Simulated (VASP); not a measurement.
Ge, 2 atoms in the cell. Symmetry: I4_1/amd, No. 141, tetragonal system. The conventional cell has a = 5.293 Å, b = 5.293 Å, c = 2.931 Å, α = 90.00°, β = 90.00°, γ = 90.00°. Ge (site symmetry -4m2) has 10 Ge at 2.75 to 3.44 Å within 3.6 Å. 

```yaml
Program: VASP 6.6.1
Task: single point
Functional: r2SCAN
Potentials_or_basis: VASP PAW PBE potentials, release 64 (Ge_d)
Cutoff: 520 eV
k_mesh: 16 × 16 × 16
Occupations: gaussian, width 0.1 eV
Spin: no spin polarisation
Dipole_correction: no
Further_INCAR_settings: ALGO = Normal; EDIFF = 1e-06; NBANDS = 21
```

Potentials or basis: VASP PAW PBE potentials, release 64 (Ge_d).

Run with:

```bash
$ cat potpaw_PBE.64/Ge_d/POTCAR > POTCAR
$ cp INCAR.step1 INCAR
$ mpirun -np 1 vasp_std > vasp.out
$ cp INCAR.step2 INCAR
$ mpirun -np 1 vasp_std > vasp.out
```

Hardware: 1 thread of AMD EPYC 9R45 96-Core Processor (Zen 5), with other jobs on the host.

Q: Estimate the wall time of this run.

A: Run time: 10 min on 1 thread of AMD EPYC 9R45 96-Core Processor (Zen 5), on a shared host, peak memory 0.32 GiB. Counts: k points 349.
